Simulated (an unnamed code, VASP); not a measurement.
Nb: VASP beside the unnamed code

```
CELL_PARAMETERS angstrom
1.56627 0.90429 2.10709
-1.56627 0.90429 2.10709
0.00000 -1.80858 2.10709
ATOMIC_POSITIONS crystal
Nb 0.00000 0.00000 0.00000
```

Alike in both runs: functional PBEsol; k mesh 21 × 21 × 21; occupations gaussian, width 0.1 eV; no spin polarisation.

The unnamed code relaxed the structure, and its values are those at the end. VASP's run is a single point on that final structure, the one shown.

```csv
,VASP,unnamed code
version,VASP 6.6.1,unnamed code
potentials or method,"VASP PAW PBE potentials, release 64 (Nb_sv), cutoff 500 eV","scalar-relativistic, plane waves, PAW"
valence electrons in the cell,13,13
```

```tsv
	VASP	unnamed code	unnamed code less VASP
gap on the k mesh at the Fermi level (eV)	none	none	-
pressure (GPa)	-0.3	0.0	+0.29
```

VASP's potentials were made for PBE, not for PBEsol. A gap of «none» marks a metal or a gap that the smearing closes. The functional is the same, so the differences come from potentials, cutoffs and numerics.
